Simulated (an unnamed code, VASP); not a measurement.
Two plane-wave programs on Al2O3

INCAR

```
SYSTEM = Al2O3
ALGO     = Normal         ! electronic algorithm
EDIFF    = 1E-7           ! SCF threshold, eV
EDIFFG   = -0.005         ! ionic threshold
ENCUT    = 600            ! plane-wave cutoff, eV
GGA      = PS             ! functional
IBRION   = 2              ! ionic algorithm
ISIF     = 3              ! what is computed and relaxed
ISMEAR   = 0              ! smearing method
IVDW     = 12             ! dispersion correction
LASPH    = .TRUE.         ! aspherical terms in the spheres
LCHARG   = .FALSE.        ! write CHGCAR
LREAL    = .FALSE.        ! projectors in reciprocal space
LWAVE    = .FALSE.        ! write WAVECAR
NELM     = 80             ! most SCF steps
NSW      = 80             ! ionic steps
PREC     = Accurate       ! precision mode
SIGMA    = 0.01           ! smearing width, eV
```

KPOINTS

```
k-points
0
G
  12 12 2
  0 0 0
```

Contents of POSCAR:

```
Al2O3
1.0
    2.8843249500      0.0000000000      0.0000000000
   -1.4421624700      2.4978986800      0.0000000000
    0.0000000000      0.0000000000      9.3367544600
Al O
2 3
Direct
    0.0000000000      0.0000000000      0.1499923304
    0.0000000000      0.0000000000      0.8500076696
    0.3333333294      0.6666666680      0.2223169195
    0.6666666686      0.3333333280      0.0000000000
    0.3333333294      0.6666666680      0.7776830805
```

Input for the unnamed code:

```yaml
crystal:
  lattice:
    - [2.88432495, 0.0, 0.0]
    - [-1.44216247, 2.49789868, 0.0]
    - [0.0, 0.0, 9.33675446]
  atoms:
    - { symbol: Al, position: [0.0, 0.0, 0.1499923304184225] }
    - { symbol: Al, position: [0.0, 0.0, 0.8500076695815775] }
    - { symbol: O, position: [0.3333333293778732, 0.6666666680011216, 0.22231691953479946] }
    - { symbol: O, position: [0.6666666686204444, 0.3333333279955134, 0.0] }
    - { symbol: O, position: [0.3333333293778732, 0.6666666680011216, 0.7776830804652005] }
basis:
  ecutwfc: 476.19925930478996
kpoints:
  mp_grid:
    grid: [12, 12, 2]
hamiltonian:
  xc: pbesol
  dispersion: d3bj
scf:
  occupations:
    method: fixed
relax:
  f_tol: 0.005
  cell: {}
```

Alike in both runs: task relaxation of cell and atoms; functional PBEsol; dispersion D3(BJ); k mesh 12 × 12 × 2; no spin polarisation.

```csv
,VASP,unnamed code
version,VASP 6.6.1,unnamed code
potentials or method,"VASP PAW PBE potentials, release 64 (Al, O), cutoff 600 eV","plane waves, PAW"
occupations,"gaussian, width 0.01 eV",fixed
valence electrons in the cell,24,24
```

```tsv
	VASP	unnamed code	unnamed code less VASP
relaxed volume (Å³/atom)	10.12	10.11	-0.011
relaxed cell length with the largest relative difference (Å)	2.851	2.849	-0.0020
```

VASP's potentials were made for PBE, not for PBEsol.

Noted on VASP's run: the volume moved by over 15 %.
